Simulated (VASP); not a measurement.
Set up this calculation in VASP 6.6.1, as the native input.

- Task: single point
- Functional: PBE
- Potentials or basis: VASP PAW PBE potentials, release 64 (Cd, Si, N)
- Cutoff: 520 eV
- k mesh: 10 × 10 × 10
- Occupations: fermi-dirac, width 0.02 eV
- Spin: no spin polarisation
- Dipole correction: no
- Further INCAR settings: ALGO = Normal; EDIFF = 1e-07; NBANDS = 21

The structure of CdSiN2 lies in POSCAR:

```
CdSiN2
1.0
    1.5639065609      0.9029218739      5.7250019171
   -1.5639065609      0.9029218739      5.7250019171
    0.0000000000     -1.8058437479      5.7250019171
Cd Si N
1 1 2
Direct
    0.9967035430     -0.0032964570     -0.0032964570
    0.4923137606      0.4923137606      0.4923137606
    0.3979882779      0.3979882779      0.3979882779
    0.8629944185      0.8629944185      0.8629944185
```

One way to write it, as run:

INCAR

```
SYSTEM = CdSiN2
PREC = Accurate ; ENCUT = 520
EDIFF = 1E-7 ; ISMEAR = -1
SIGMA = 0.02 ; LREAL = .False.
LASPH = .True. ; NELM = 100
ALGO = Normal ; ISIF = 2
LWAVE = .False. ; LCHARG = .True.
GGA = PE ; LELF = .True.
LVHAR = .True. ; NBANDS = 21
```

KPOINTS

```
regular mesh
0
Gamma
  10 10 10
  0 0 0
```

Potentials or basis: VASP PAW PBE potentials, release 64 (Cd, Si, N).

Launch:

```console
$ cat potpaw_PBE.64/Cd/POTCAR potpaw_PBE.64/Si/POTCAR potpaw_PBE.64/N/POTCAR > POTCAR
$ mpirun -np 1 vasp_std > vasp.out
```

Results of the run:

```json
{"Pressure": "5.7 GPa", "Largest force": "0.359 eV/Å", "Band gap on the k mesh": "zero (band 13 reaches 5.84 eV, above the bottom of band 14 at 5.83 eV)"}
```

It took 6.9 min on 1 thread of AMD EPYC 9R45 (Zen 5) (shared host), peak memory 0.34 GiB.
